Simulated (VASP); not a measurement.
# Si3Sn2 (P-6m2) in VASP: relaxation of cell and atoms with PBE

Aim: the relaxation of cell and atoms of Si3Sn2 with PBE.

Program: VASP 6.6.1. These are calculated values, not measurements. Logs are shortened: lines on timing, memory, paths and dates and some standing lists are left out, and cuts for length are marked.

## Step 1: The cell of the first run

The structure is hexagonal, space group P-6m2 (No. 187). Conventional cell: a = 4.421 Å, b = 4.421 Å, c = 5.484 Å, α = 90.00°, β = 90.00°, γ = 120.00°. Si (site symmetry 3m) has 5 Si at 2.66 to 2.92 Å and 6 Sn at 2.88 to 2.92 Å within 3.5 Å. Within 3.4 Å of Si (site symmetry -6m2) lie 5 Sn at 2.55 to 2.74 Å and 6 Si at 2.92 Å. Sn (site symmetry -6m2) has 8 Si at 2.74 to 2.88 Å within 3.6 Å. Sn (site symmetry -6m2) has 9 Si at 2.55 to 2.92 Å within 3.4 Å.

The cell was generated, and may not be a known phase.

## Step 2: Relaxation of cell and atoms, PBE

Contents of INCAR:

```
SYSTEM = Si3Sn2
PREC = Accurate
ENCUT = 500
EDIFF = 1E-7
ISMEAR = 0
SIGMA = 0.2
LREAL = .False.
LASPH = .True.
NELM = 120
ALGO = Normal
ISIF = 3
LWAVE = .False.
LCHARG = .False.
GGA = PE
IBRION = 2
NSW = 36
EDIFFG = -0.08
GGA_COMPAT = .False.
NELMIN = 4
```

Contents of KPOINTS:

```
Automatic mesh
0
Gamma
  4 4 3
  0 0 0
```

Contents of POSCAR:

```
Si3Sn2
1.0
    4.4212026800      0.0000000000      0.0000000000
   -2.2106013400      3.8288738400      0.0000000000
    0.0000000000      0.0000000000      5.4838129900
Si Sn
3 2
Direct
    0.6666666700      0.3333333300      0.2422697800
    0.6666666700      0.3333333300      0.7577302200
    0.0000000000      0.0000000000      0.5000000000
    0.0000000000      0.0000000000      0.0000000000
    0.3333333300      0.6666666700      0.5000000000
```

Potentials or basis: VASP PAW PBE potentials, release 64 (Si, Sn_d).

Started as:

```console
$ cat potpaw_PBE.64/Si/POTCAR potpaw_PBE.64/Sn_d/POTCAR > POTCAR
$ mpirun -np 1 vasp_std > vasp.out
```

OUTCAR:

```text
SYSTEM = Si3Sn2
   PREC = Accurate
   ENCUT = 500
   EDIFF = 1E-7
   ISMEAR = 0
   LREAL = .False.
   LASPH = .True.
   NELM = 120
   ISIF = 3
   GGA = PE
   IBRION = 2
   NSW = 36
   EDIFFG = -0.08
   NELMIN = 4

 ion  position               nearest neighbor table
   1  0.667  0.333  0.242-   2 2.66   2 2.83   4 2.88   4 2.88   4 2.88   3 2.92   5 2.92   5 2.92
                             3 2.92   3 2.92   5 2.92
   2  0.667  0.333  0.758-   1 2.66   1 2.83   4 2.88   4 2.88   4 2.88   3 2.92   5 2.92   5 2.92
                             3 2.92   3 2.92   5 2.92
   3  0.000  0.000  0.500-   5 2.55   5 2.55   5 2.55   4 2.74   4 2.74   1 2.92   2 2.92   2 2.92
                             1 2.92   2 2.92   1 2.92
   4  0.000  0.000  0.000-   3 2.74   3 2.74   1 2.88   2 2.88   1 2.88   2 2.88   1 2.88   2 2.88
                             5 3.75   5 3.75   5 3.75   5 3.75   5 3.75   5 3.75
   5  0.333  0.667  0.500-   3 2.55   3 2.55   3 2.55   1 2.92   2 2.92   1 2.92   2 2.92   1 2.92
                             2 2.92   4 3.75   4 3.75   4 3.75   4 3.75   4 3.75   4 3.75

  LATTYP: Found a hexagonal cell.
 ALAT       =     4.4212026800
 C/A-ratio  =     1.2403441749

  Lattice vectors:

 A1 = (   4.4212026800,   0.0000000000,   0.0000000000)
 A2 = (  -2.2106013400,   3.8288738400,   0.0000000000)
 A3 = (   0.0000000000,   0.0000000000,   5.4838129900)

Analysis of symmetry for initial positions (statically):
=====================================================================
 Subroutine PRICEL returns:
 Original cell was already a primitive cell.

 Routine SETGRP: Setting up the symmetry group for a
 hexagonal supercell.

 Subroutine GETGRP returns: Found 12 space group operations
 (whereof 12 operations were pure point group operations)
 out of a pool of 24 trial point group operations.

The static configuration has the point symmetry D_3h.

Analysis of symmetry for dynamics (positions and initial velocities):
=====================================================================
 Subroutine PRICEL returns:
 Original cell was already a primitive cell.

 Routine SETGRP: Setting up the symmetry group for a
 hexagonal supercell.

 Subroutine GETGRP returns: Found 12 space group operations
 (whereof 12 operations were pure point group operations)
 out of a pool of 24 trial point group operations.

The dynamic configuration has the point symmetry D_3h.

 Subroutine INISYM returns: Found 12 space group operations
 (whereof 12 operations are pure point group operations),
 and found     1 'primitive' translations

----------------------------------------------------------------------------------------

[... 103 lines left out ...]
  Fermi-wavevector in a.u.,A,eV,Ry     =   1.236508  2.336661 20.802642  1.528951
  Thomas-Fermi vector in A             =   2.371113
   LORBIT       =      0    0 simple, 1 ext, 2 COOP (PROOUT), +10 PAW based schemes
   GGA     = PE    functional components
   LHFCALC =     F    Hartree Fock is set to
   AEXX    =    0.0000 exact exchange contribution
   IVDW    =     0    specifies the selected vdW correction
   LEPSILON=     F    determine dielectric tensor
   LRPA    =     F    only Hartree local field effects (RPA)
 conjugate gradient relaxation of ions
 non-spin polarized calculation
 Gauss-broadening in eV      SIGMA  =   0.20
  energy-cutoff  :      500.00
  volume of cell :       92.83
 maximum number of plane-waves:      2361
   NGX = 17   NGY = 17   NGZ = 19

--------------------------------------- Ionic step        1  -------------------------------------------

 number of electron      40.0000000 magnetization

 Free energy of the ion-electron system (eV)
  ---------------------------------------------------
  ext. energy  EPLUGINS =         0.00000000
  ---------------------------------------------------
  free energy    TOTEN  =       -20.34507270 eV

  energy without entropy =      -20.31418777  energy(sigma->0) =      -20.32963023

------------------------ aborting loop because EDIFF is reached ----------------------------------------

  FORCE on cell =-STRESS in cart. coord.  units (eV):
  Direction    XX          YY          ZZ          XY          YZ          ZX
  --------------------------------------------------------------------------------------
  -------------------------------------------------------------------------------------
  Total       11.5598001     11.5598002      2.9941057      0.0000000     -0.0000000      0.0000000
  in kB      199.5109747    199.5109751     51.6753692      0.0000000     -0.0000000      0.0000000
  external PRESSURE =     150.2324397 kB  Pullay stress =       0.0000000 kB
[... 26 lines left out ...]
--------------------------------------- Ionic step        2  -------------------------------------------

 number of electron      40.0000013 magnetization

 E-fermi :   6.6573     XC(G=0):  -9.8685

 val. band max:        6.6525541027   @ k =   0.2500   0.2500   0.0000
 cond. band min:       7.2273022007   @ k =   0.2500   0.0000   0.3333
 fundamental gap:      0.5747480979
 Fermi energy:         6.6572962071

 k-point     1 :       0.0000    0.0000    0.0000
  band No.  band energies     occupation
      1     -14.7286      2.00000
      2     -14.7286      2.00000
      3     -14.7170      2.00000
      4     -14.6982      2.00000
      5     -14.6982      2.00000
      6     -14.6732      2.00000
[... 276 lines left out ...]
  FREE ENERGIE OF THE ION-ELECTRON SYSTEM (eV)
  ---------------------------------------------------
  free  energy   TOTEN  =       -21.2805137281 eV

  energy  without entropy=      -21.2092883185  energy(sigma->0) =      -21.24490102

[... ionic steps 4 to 7 ...]

--------------------------------------- Ionic step        8  -------------------------------------------

 number of electron      40.0000008 magnetization

------------------------ aborting loop because EDIFF is reached ----------------------------------------
[... 73 lines left out ...]
--------------------------------------- Ionic step       10  -------------------------------------------

 number of electron      40.0000002 magnetization

 Free energy of the ion-electron system (eV)
  ---------------------------------------------------
  ext. energy  EPLUGINS =         0.00000000
  ---------------------------------------------------
  free energy    TOTEN  =       -21.34932948 eV

  energy without entropy =      -21.28783332  energy(sigma->0) =      -21.31858140

 E-fermi :   7.5958     XC(G=0): -10.1907

 val. band max:        7.4536173340   @ k =   0.5000   0.0000   0.0000
 cond. band min:       7.6764610880   @ k =   0.2500   0.2500   0.3333
 fundamental gap:      0.2228437539
 Fermi energy:         7.5958264825

 k-point     1 :       0.0000    0.0000    0.0000
  band No.  band energies     occupation
      1     -13.9479      2.00000
      2     -13.9378      2.00000
      3     -13.9378      2.00000
      4     -13.9111      2.00000
      5     -13.9111      2.00000
      6     -13.8496      2.00000
[... 237 lines left out ...]
  FREE ENERGIE OF THE ION-ELECTRON SYSTEM (eV)
  ---------------------------------------------------
  free  energy   TOTEN  =       -21.3493294762 eV

  energy  without entropy=      -21.2878333189  energy(sigma->0) =      -21.31858140

 reached required accuracy - stopping structural energy minimisation
```

CONTCAR:

```text
Si3Sn2
   1.00000000000000
     4.8253474110874581   -0.0000000000000000   -0.0000000000000000
    -2.4126737055437291    4.1788734449783895    0.0000000000000000
     0.0000000000000000    0.0000000000000001    5.4226114051966148
  Si              Sn
     3     2
Direct
     0.6666666699999979    0.3333333300000021    0.2581812318601379
     0.6666666699999979    0.3333333300000021    0.7418187681398623
     0.0000000000000000    0.0000000000000000    0.5000000000000000
     0.0000000000000000    0.0000000000000000    0.0000000000000000
     0.3333333300000021    0.6666666699999979    0.5000000000000000

  0.00000000E+00  0.00000000E+00  0.00000000E+00
  0.00000000E+00  0.00000000E+00  0.00000000E+00
  0.00000000E+00  0.00000000E+00  0.00000000E+00
  0.00000000E+00  0.00000000E+00  0.00000000E+00
  0.00000000E+00  0.00000000E+00  0.00000000E+00
```

Wall time 1.9 min (1 thread of Intel Xeon 8481C, shared host); peak memory 0.2 GiB.

Results:

```
Free energy                           : -21.3493 eV
Relaxed volume                        : 21.87 Å³/atom
Relaxed cell                          : a = 4.825 Å, b = 4.825 Å, c = 5.423 Å, α = 90.00°, β = 90.00°, γ = 120.00°
Space group after relaxing (to 0.1 Å) : P-6m2 (No. 187)
Energy gained by relaxing             : 200.9 meV/atom
Ionic steps                           : 10
Pressure after relaxing               : 0.4 GPa
Largest force after relaxing          : 0.060 eV/Å
Band gap on the k mesh                : zero (bands 20 and 21 overlap by 1.09 eV)
```

Forces on the atoms (eV/Å):
```
Si   0.000  0.000  0.060
Si   0.000  0.000 -0.060
Si   0.000  0.000  0.000
Sn   0.000  0.000  0.000
Sn   0.000  0.000  0.000
```

The path:
```csv
step,energy change (eV),largest force (eV/Å),pressure (GPa),volume (Å³)
1,0.0000,0.3017,15.02,92.83
2,-0.8810,0.1744,-3.18,118.01
3,-0.9354,0.1015,-0.49,111.89
4,-0.9358,0.1105,-0.73,112.39
5,-0.9689,0.2519,-0.46,111.24
6,-0.9741,0.2830,-0.28,110.67
7,-0.9822,0.2446,0.12,109.81
8,-0.9881,0.1747,0.98,108.18
9,-0.9935,0.1459,0.82,108.47
10,-1.0043,0.0597,0.40,109.34
```

Final structure:
```
CELL_PARAMETERS angstrom
4.82535 0.00000 0.00000
-2.41267 4.17887 0.00000
0.00000 0.00000 5.42261
ATOMIC_POSITIONS crystal
Si 0.66667 0.33333 0.25818
Si 0.66667 0.33333 0.74182
Si 0.00000 0.00000 0.50000
Sn 0.00000 0.00000 0.00000
Sn 0.33333 0.66667 0.50000
```

Caveat: the k points lie up to 0.39 Å⁻¹ apart in the final cell, too coarse for converged energies and pressures of a metal; the volume moved by over 15 % at a fixed basis, so the end points are rough; spin-orbit coupling is left out, which moves the levels of the heavy elements; the relaxation stopped at a loose force limit of 0.08 eV/Å, so its end isn't a converged minimum.

The gap in the log of VASP goes by the Fermi energy; the results here count the filled bands.